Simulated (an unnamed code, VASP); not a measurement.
Two plane-wave programs on GaN

```
Ga N
1.0
     3.18000    0.00000    0.00000
    -1.59000    2.75396    0.00000
     0.00000    0.00000    5.16600
Ga N
2 2
Cartesian
  0.0000 1.8360 -0.2400
  1.5900 0.9180 2.5830
  0.0000 1.8360 1.9373
  1.5900 0.9180 4.5203
```

Alike in both runs: task single point; functional r2SCAN; k mesh 12 × 12 × 6; occupations gaussian, width 0.05 eV; no spin polarisation.

|  | VASP | unnamed code |
| --- | --- | --- |
| version | VASP 6.6.1 | unnamed code |
| potentials or method | VASP PAW PBE potentials, release 64 (Ga_d, N), cutoff 660 eV | scalar-relativistic, plane waves, PAW |
| valence electrons in the cell | 36 | 36 |

|  | VASP | unnamed code | unnamed code less VASP |
| --- | --- | --- | --- |
| gap on the k mesh at the Fermi level (eV) | 2.00 | 2.02 | +0.018 |
| least direct gap on the mesh (eV) | 2.00 | 2.02 | +0.018 |
| pressure (GPa) | 4.9 | 3.8 | -1.10 |
| traceless stress, the component that is largest in VASP (GPa) | -5.12 | -4.74 | +0.375 |
| rms of the force components (eV/Å) | 1.142 | 1.128 | -0.0148 |

VASP's potentials were made for PBE, not for r2SCAN. Atom by atom the forces differ by 0.018 eV/Å (rms over components).

How long it took:

|  | VASP | unnamed code |
| --- | --- | --- |
| wall time | not given | 6.1 s |
| run on | 1 core | 2 threads |
| processor | Intel Xeon Platinum 8488C (Sapphire Rapids) | Intel Xeon 6975P-C (Granite Rapids) |
| launch command | `mpirun -np 1 vasp_std > vasp.out` | `dft run input.yaml --threads 2 --pin off --max-ram 5120MiB --backend cpu --events-out ev --progress --plain --runs-dir out` |

Each time is that of a single run on a host shared with other jobs, which can slow it. A time includes anything else that the run computed. The unnamed code was a development build.
